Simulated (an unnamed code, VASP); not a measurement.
ZrSn3O8: VASP beside the unnamed code

```
Sn O Zr
1.0
     3.51608    0.00000    0.00000
     0.00000    7.23594    0.00000
     0.00000    0.00000    5.39494
Sn O Zr
3 8 1
Direct
  0.50000 0.25118 0.49402
  0.00000 0.00000 0.01094
  0.50000 0.74882 0.49402
  0.50000 0.00000 0.32702
  0.00000 0.24750 0.18062
  0.00000 0.25708 0.67939
  0.50000 0.00000 0.82611
  0.50000 0.50000 0.31443
  0.00000 0.75250 0.18062
  0.00000 0.74292 0.67939
  0.50000 0.50000 0.81669
  0.00000 0.50000 0.99675
```

Alike in both runs: task single point; functional r2SCAN; k mesh 8 × 4 × 6; no spin polarisation.

|  | VASP | unnamed code |
| --- | --- | --- |
| version | VASP 6.6.1 | unnamed code |
| potentials or method | VASP PAW PBE potentials, release 64 (Sn_d, O, Zr_sv) | plane waves, PAW |
| plane-wave cutoff (eV) | 520 | 500 |
| occupations | gaussian, width 0.01 eV | fixed |
| valence electrons in the cell | 102 | 102 |

VASP gave:

* gap on the k mesh at the Fermi level (eV): 2.42
* pressure (GPa): 1.0
* rms of the force components (eV/Å): 0.031

Q: Which values does the unnamed code return?

A: gap on the k mesh at the Fermi level (eV): 2.40; pressure (GPa): 0.0; rms of the force components (eV/Å): 0.001.

VASP's potentials were made for PBE, not for r2SCAN.

Cost of the runs:

|  | VASP | unnamed code |
| --- | --- | --- |
| wall time | not given | 12 s |
| run on | 4 cores (one MPI rank each) | 2 threads |
| processor | Intel Xeon Platinum 8488C (Sapphire Rapids) | AMD EPYC 7R13 (Zen 3) |
| GPUs | none | 1 NVIDIA H100 GPU |
| launch command | `mpirun -np 4 vasp_std > vasp.out` | not recorded |

Each run was timed once on a host shared with other jobs, which can slow it. A time includes anything else that the run computed. The unnamed code was a development build.
